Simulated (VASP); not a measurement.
# SnGe2 (Fm-3m) in VASP: relaxation of cell and atoms with PBE

Aim: the relaxation of cell and atoms of SnGe2 with PBE.

Program: VASP 6.6.1. These are calculated values, not measurements. Logs are shortened: lines on timing, memory, paths and dates and some standing lists are left out, and cuts for length are marked.

**1. The cell of the first run**

The structure is cubic, space group Fm-3m (No. 225). The conventional cell has a = 6.614 Å, b = 6.614 Å, c = 6.614 Å, α = 90.00°, β = 90.00°, γ = 90.00°. Within 3.8 Å of Sn (site symmetry m-3m) lie 8 Ge at 2.86 Å. Ge (site symmetry -43m) has 4 Sn at 2.86 Å and 6 Ge at 3.31 Å within 3.8 Å.

The cell was generated, and may not be a known phase.

**2. Relaxation of cell and atoms, PBE**

The input, INCAR:

```
SYSTEM = SnGe2
PREC     = Accurate       ! precision mode
ENCUT    = 500            ! plane-wave cutoff, eV
EDIFF    = 1E-7           ! SCF threshold, eV
ISMEAR   = 0              ! smearing method
SIGMA    = 0.2            ! smearing width, eV
LREAL    = .FALSE.        ! projectors in reciprocal space
LASPH    = .TRUE.         ! aspherical terms in the spheres
NELM     = 120            ! most SCF steps
ALGO     = Normal         ! electronic algorithm
ISIF     = 3              ! what is computed and relaxed
LWAVE    = .FALSE.        ! write WAVECAR
LCHARG   = .FALSE.        ! write CHGCAR
GGA      = PE             ! functional
IBRION   = 2              ! ionic algorithm
NSW      = 36             ! ionic steps
EDIFFG   = -0.08          ! ionic threshold
GGA_COMPAT= .FALSE.      
NELMIN   = 4
```

The input, KPOINTS:

```
regular mesh
0
G
  5 5 5
  0 0 0
```

The input, POSCAR:

```
SnGe2
1.0
    0.0000000000      3.3068699500      3.3068699500
    3.3068699500      0.0000000000      3.3068699500
    3.3068699500      3.3068699500      0.0000000000
Sn Ge
1 2
Direct
    0.5000000000      0.5000000000      0.5000000000
    0.2500000000      0.2500000000      0.2500000000
    0.7500000000      0.7500000000      0.7500000000
```

Potentials or basis: VASP PAW PBE potentials, release 64 (Sn_d, Ge_d).

Started as:

```console
$ cat potpaw_PBE.64/Sn_d/POTCAR potpaw_PBE.64/Ge_d/POTCAR > POTCAR
$ mpirun -np 1 vasp_std > vasp.out
```

OUTCAR:

```text
SYSTEM = SnGe2
   PREC = Accurate
   ENCUT = 500
   EDIFF = 1E-7
   ISMEAR = 0
   LREAL = .FALSE.
   LASPH = .TRUE.
   NELM = 120
   ISIF = 3
   GGA = PE
   IBRION = 2
   NSW = 36
   EDIFFG = -0.08
   NELMIN = 4

 ion  position               nearest neighbor table
   1  0.500  0.500  0.500-   2 2.86   3 2.86   2 2.86   2 2.86   2 2.86   3 2.86   3 2.86   3 2.86

   2  0.250  0.250  0.250-   1 2.86   1 2.86   1 2.86   1 2.86
   3  0.750  0.750  0.750-   1 2.86   1 2.86   1 2.86   1 2.86

  LATTYP: Found a face centered cubic cell.
 ALAT       =     6.6137399000

  Lattice vectors:

 A1 = (   0.0000000000,   3.3068699500,   3.3068699500)
 A2 = (   3.3068699500,   0.0000000000,   3.3068699500)
 A3 = (   3.3068699500,   3.3068699500,   0.0000000000)

Analysis of symmetry for initial positions (statically):
=====================================================================
 Subroutine PRICEL returns:
 Original cell was already a primitive cell.

 Routine SETGRP: Setting up the symmetry group for a
 face centered cubic supercell.

 Subroutine GETGRP returns: Found 48 space group operations
 (whereof 48 operations were pure point group operations)
 out of a pool of 48 trial point group operations.

The static configuration has the point symmetry O_h .

Analysis of symmetry for dynamics (positions and initial velocities):
=====================================================================
 Subroutine PRICEL returns:
 Original cell was already a primitive cell.

 Routine SETGRP: Setting up the symmetry group for a
 face centered cubic supercell.

 Subroutine GETGRP returns: Found 48 space group operations
 (whereof 48 operations were pure point group operations)
 out of a pool of 48 trial point group operations.

The dynamic configuration has the point symmetry O_h .

 Subroutine INISYM returns: Found 48 space group operations
 (whereof 48 operations are pure point group operations),
 and found     1 'primitive' translations

----------------------------------------------------------------------------------------

                                     Primitive cell

  volume of cell :      72.3238

  direct lattice vectors                    reciprocal lattice vectors
     0.000000000  3.306869950  3.306869950    -0.151200382  0.151200382  0.151200382
     3.306869950  0.000000000  3.306869950     0.151200382 -0.151200382  0.151200382
     3.306869950  3.306869950  0.000000000     0.151200382  0.151200382 -0.151200382

  length of vectors
     4.676620332  4.676620332  4.676620332     0.261886744  0.261886744  0.261886744

  position of ions in fractional coordinates (direct lattice)
[... 52 lines left out ...]
   dimension x,y,z NGXF=    72 NGYF=   72 NGZF=   72
   ions per type =               1   2
   NGX,Y,Z   is equivalent  to a cutoff of  12.80, 12.80, 12.80 a.u.
   NGXF,Y,Z  is equivalent  to a cutoff of  25.59, 25.59, 25.59 a.u.
 SYSTEM =  SnGe2
   PREC   = accura    normal or accurate (medium, high low for compatibility)
   ISTART =      0    job   : 0-new  1-cont  2-samecut
   ICHARG =      2    charge: 1-file 2-atom 10-const
   ISPIN  =      1    spin polarized calculation?
   LNONCOLLINEAR =      F non collinear calculations
   LSORBIT =      F    spin-orbit coupling
   LASPH  =      T    aspherical Exc in radial PAW
   ENCUT  =  500.0 eV  36.75 Ry    6.06 a.u.   8.53  8.53  8.53*2*pi/ulx,y,z
   NELM   =    120;   NELMIN=  4; NELMDL= -5     # of ELM steps
   EDIFF  = 0.1E-06   stopping-criterion for ELM
   LREAL  =      F    real-space projection
   EDIFFG = -.8E-01   stopping-criterion for IOM
   NSW    =     36    number of steps for IOM
   IBRION =      2    ionic relax: 0-MD 1-quasi-New 2-CG
   NFREE  =      1    steps in history (QN), initial steepest desc. (CG)
   ISIF   =      3    stress and relaxation
   ISYM   =      2    0-nonsym 1-usesym 2-fastsym
   POTIM  = 0.5000    time-step for ionic-motion
   TEBEG  =    0.0;   TEEND  =   0.0 temperature during run
   PSTRESS=    0.0 pullay stress
   NELECT =      42.0000    total number of electrons
   NUPDOWN=      -1.0000    fix difference up-down
   EMIN   =  10.00;   EMAX   =-10.00  energy-range for DOS
   EFERMI =   0.00;   METHOD = LEGACY
   ISMEAR =     0;   SIGMA  =   0.20  broadening in eV -4-tet -1-fermi 0-gaus
   EFERMI_NEDOS =   21; number of points for ismear=-14 and -15
   IALGO  =     38    algorithm
   IMIX   =      4    mixing-type and parameters
     AMIX     =   0.40;   BMIX     =  1.00
     AMIX_MAG =   1.60;   BMIX_MAG =  1.00
  volume/ion in A,a.u.               =      24.11       162.69
  Fermi-wavevector in a.u.,A,eV,Ry     =   1.365833  2.581049 25.381651  1.865499
  Thomas-Fermi vector in A             =   2.492026
   LORBIT       =      0    0 simple, 1 ext, 2 COOP (PROOUT), +10 PAW based schemes
   GGA     = PE    functional components
   LHFCALC =     F    Hartree Fock is set to
   AEXX    =    0.0000 exact exchange contribution
   IVDW    =     0    specifies the selected vdW correction
   LEPSILON=     F    determine dielectric tensor
   LRPA    =     F    only Hartree local field effects (RPA)
 conjugate gradient relaxation of ions
 non-spin polarized calculation
 Gauss-broadening in eV      SIGMA  =   0.20
  energy-cutoff  :      500.00
  volume of cell :       72.32
 maximum number of plane-waves:      1851
 NGX is ok and might be reduce to    36

--------------------------------------- Ionic step        1  -------------------------------------------

 number of electron      41.9999970 magnetization

 Free energy of the ion-electron system (eV)
  ---------------------------------------------------
  ext. energy  EPLUGINS =         0.00000000
  ---------------------------------------------------
  free energy    TOTEN  =       -11.68009123 eV

  energy without entropy =      -11.64716225  energy(sigma->0) =      -11.66362674

 E-fermi :   6.1314     XC(G=0): -10.1533

 val. band max:        6.0722672502   @ k =   0.2000   0.0000   0.0000
 cond. band min:       6.3017897939   @ k =   0.4000   0.2000   0.0000
 fundamental gap:      0.2295225437
 Fermi energy:         6.1313960362

 k-point     1 :       0.0000    0.0000    0.0000
  band No.  band energies     occupation
      1     -18.5052      2.00000
      2     -18.5052      2.00000
      3     -18.4950      2.00000
      4     -18.4950      2.00000
      5     -18.4950      2.00000
      6     -18.4738      2.00000
[... 342 lines left out ...]
--------------------------------------- Ionic step        3  -------------------------------------------

 number of electron      42.0000022 magnetization

 Free energy of the ion-electron system (eV)
  ---------------------------------------------------
  ext. energy  EPLUGINS =         0.00000000
  ---------------------------------------------------
  free energy    TOTEN  =       -11.76075527 eV

  energy without entropy =      -11.71005950  energy(sigma->0) =      -11.73540738

 E-fermi :   5.3219     XC(G=0):  -9.7792

 val. band max:        5.3164098302   @ k =   0.2000   0.0000   0.0000
 cond. band min:       5.3816770593   @ k =   0.4000   0.2000   0.0000
 fundamental gap:      0.0652672291
 Fermi energy:         5.3219071249

 k-point     1 :       0.0000    0.0000    0.0000
  band No.  band energies     occupation
      1     -19.3239      2.00000
      2     -19.3239      2.00000
      3     -19.3165      2.00000
      4     -19.3165      2.00000
      5     -19.3165      2.00000
      6     -19.3008      2.00000
[... 299 lines left out ...]
  FREE ENERGIE OF THE ION-ELECTRON SYSTEM (eV)
  ---------------------------------------------------
  free  energy   TOTEN  =       -11.7607552691 eV

  energy  without entropy=      -11.7100595007  energy(sigma->0) =      -11.73540738

 reached required accuracy - stopping structural energy minimisation
```

Wall time 83 s (1 thread of Intel Xeon 8481C, shared host); peak memory 0.21 GiB.

What came out:

```
Free energy                           : -11.7608 eV
Relaxed volume                        : 26.13 Å³/atom
Relaxed cell                          : a = 4.804 Å, b = 4.804 Å, c = 4.804 Å, α = 60.00°, β = 60.00°, γ = 60.00°
Space group after relaxing (to 0.1 Å) : Fm-3m (No. 225)
Energy gained by relaxing             : 26.9 meV/atom
Ionic steps                           : 3
Pressure after relaxing               : 0.0 GPa
Band gap on the k mesh                : zero (bands 21 and 22 overlap by 0.99 eV)
```

Step by step:
```csv
step,energy change (eV),largest force (eV/Å),pressure (GPa),volume (Å³)
1,0.0000,0.0000,4.59,72.32
2,-0.0773,0.0000,-0.78,79.79
3,-0.0807,0.0000,0.00,78.40
```

Final structure:
```xyz
3
Lattice="0.0000 3.3970 3.3970 3.3970 0.0000 3.3970 3.3970 3.3970 0.0000" Properties=species:S:1:pos:R:3 pbc="T T T"
Sn    3.3970    3.3970    3.3970
Ge    1.6985    1.6985    1.6985
Ge    5.0954    5.0954    5.0954
```

Caveat: spin-orbit coupling is left out, which moves the levels of the heavy elements.

The gap in the log of VASP goes by the Fermi energy; the results here count the filled bands.